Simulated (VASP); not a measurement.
Set up this calculation in VASP 6.6.1, as the native input.

| Quantity | Value |
| --- | --- |
| Task | single point |
| Functional | PBEsol |
| Dispersion | D4 |
| Potentials or basis | VASP PAW PBE potentials, release 64 (Sc_sv, S, W_sv) |
| Cutoff | 400 eV |
| k mesh | 8 × 8 × 1 |
| Occupations | methfessel-paxton, width 0.1 eV |
| Spin | no spin polarisation |
| Dipole correction | yes |
| Further INCAR settings | ALGO = Normal; EDIFF = 1e-06; NBANDS = 38; NELMDL = -8 |

The structure of Sc3WS2 (an interface model) lies in POSCAR:

```
Sc3WS2
1.0
    3.1307378903      0.0000000000      0.0000000000
   -1.5653689451      2.7112985455      0.0000000000
    0.0000000000      0.0000000000     33.1026816510
Sc S W
3 2 1
Direct
    0.3333333333      0.6666666667      0.3322993622
    0.6666666667      0.3333333333      0.4090688639
    0.3333333333      0.6666666667      0.4889783262
    0.6666666667      0.3333333333      0.5443722609
    0.6666666667      0.3333333333      0.6413950892
    0.3333333333      0.6666666667      0.5941616690
```

These files were run (other wordings do the same):

INCAR

```
SYSTEM = Sc3WS2
PREC = Accurate
ENCUT = 400
EDIFF = 1E-6
ISMEAR = 1
SIGMA = 0.1
LREAL = .FALSE.
LASPH = .TRUE.
NELM = 120
ALGO = Normal
ISIF = 2
LWAVE = .FALSE.
LCHARG = .FALSE.
LDIPOL = .TRUE.
IDIPOL = 3
DIPOL = 0.5 0.5 0.502
GGA = PS
IVDW = 13
NBANDS = 38
GGA_COMPAT = .FALSE.
NELMDL = -8
```

KPOINTS

```
Automatic mesh
0
G
  8 8 1
  0 0 0
```

Potentials or basis: VASP PAW PBE potentials, release 64 (Sc_sv, S, W_sv).

The run is started by

```bash
$ cat potpaw_PBE.64/Sc_sv/POTCAR potpaw_PBE.64/S/POTCAR potpaw_PBE.64/W_sv/POTCAR > POTCAR
$ mpirun -np 1 vasp_std > vasp.out
```

Results of the run:

The largest force is 0.087 eV/Å, the band gap on the k mesh is zero (an odd number of electrons rules out a gap without spin polarisation) and the dispersion energy per atom is -0.195 eV.

Caveat: the PAW data sets were made with another functional, which shifts forces and pressure a little; spin-orbit coupling is left out, which moves the levels of the heavy elements.

Run time: 5.6 min on 1 thread of Intel(R) Xeon(R) Processor (Emerald Rapids) (shared host), peak memory 0.32 GiB.
